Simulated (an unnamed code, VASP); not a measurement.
## Two plane-wave programs on TiO2

Contents of INCAR:

```
  PREC = Accurate
  ENCUT = 520
  EDIFF = 1E-7
  ISMEAR = 0
  SIGMA = 0.05
  LREAL = False
  LASPH = True
  NELM = 150
  ALGO = Normal
  ISIF = 2
  LWAVE = False
  LCHARG = False
  LMAXMIX = 4
  LDAU = True
  LDAUTYPE = 2
  LDAUL = 2 -1
  LDAUU = 4 0
  LDAUJ = 0 0
  LDAUPRINT = 1
  GGA = PE
  IVDW = 12
  NBANDS = 19
```

File KPOINTS:

```
regular mesh
0
Gamma
  12 12 12
```

Contents of POSCAR:

```
TiO2
1.0
    1.5549521159      0.8977520227      4.7630256579
   -1.5549521159      0.8977520227      4.7630256579
    0.0000000000     -1.7955040454      4.7630256579
Ti O
1 2
Direct
    0.0000000000      0.0000000000      0.0000000000
    0.6017580785      0.6017580785      0.6017580785
    0.3982419215      0.3982419215      0.3982419215
```

Input for the unnamed code:

```yaml
crystal:
  lattice:
    - [1.5549521159, 0.8977520227, 4.7630256579]
    - [-1.5549521159, 0.8977520227, 4.7630256579]
    - [0.0, -1.7955040454, 4.7630256579]
  atoms:
    - { symbol: Ti, position: [0.0, 0.0, 0.0] }
    - { symbol: O, position: [0.6017580785, 0.6017580785, 0.6017580785] }
    - { symbol: O, position: [0.3982419215, 0.3982419215, 0.3982419215] }
basis:
  ecutwfc: 520.0
kpoints:
  mp_grid: { grid: [12, 12, 12] }
hamiltonian:
  xc: pbe
  pseudopotentials: { kind: paw, paw: { folder: soft_1 } }
  dispersion: d3bj
  hubbard: { sites: [{ species: Ti, l: d, u_eff: 4.0 }] }
scf:
  occupations: { method: gaussian, width: 0.05 }
output:
  forces: true
  stress: true
  eigenvalues: true
```

Alike in both runs: task single point; functional PBE; dispersion D3(BJ); k mesh 12 × 12 × 12; occupations gaussian, width 0.05 eV; no spin polarisation; Hubbard terms Ti d U = 4.0 eV.

|  | VASP | unnamed code |
| --- | --- | --- |
| version | VASP 6.6.1 | unnamed code |
| potentials or method | VASP PAW PBE potentials, release 64 (Ti_sv, O) | scalar-relativistic, plane waves, PAW |
| plane-wave cutoff (eV) | 520 | 520 |
| valence electrons in the cell | 24 | 24 |

```csv
,VASP,unnamed code,unnamed code less VASP
gap on the k mesh at the Fermi level (eV),2.67,2.61,-0.062
least direct gap on the mesh (eV),2.97,2.92,-0.057
pressure (GPa),-6.9,-9.7,-2.82
"traceless stress, the component that is largest in VASP (GPa)",7.80,8.34,+0.534
rms of the force components (eV/Å),0.001,0.152,+0.1509
```

The programs project onto different local orbitals, so the same U acts differently, and such runs can settle in different states. Atom by atom the forces differ by 0.154 eV/Å (rms over components).

Run times:

- unnamed code: 22 s of wall time on 1 thread of an Arm Neoverse N1, started by `dft run input.yaml --threads 1 --pin off --max-ram 2048MiB --backend cpu --events-out ev --progress --plain --runs-dir out`.

Each run was timed once on a host shared with other jobs, which can slow it. A time includes anything else that the run computed. The unnamed code was a development build. These times show the scale of the cost.
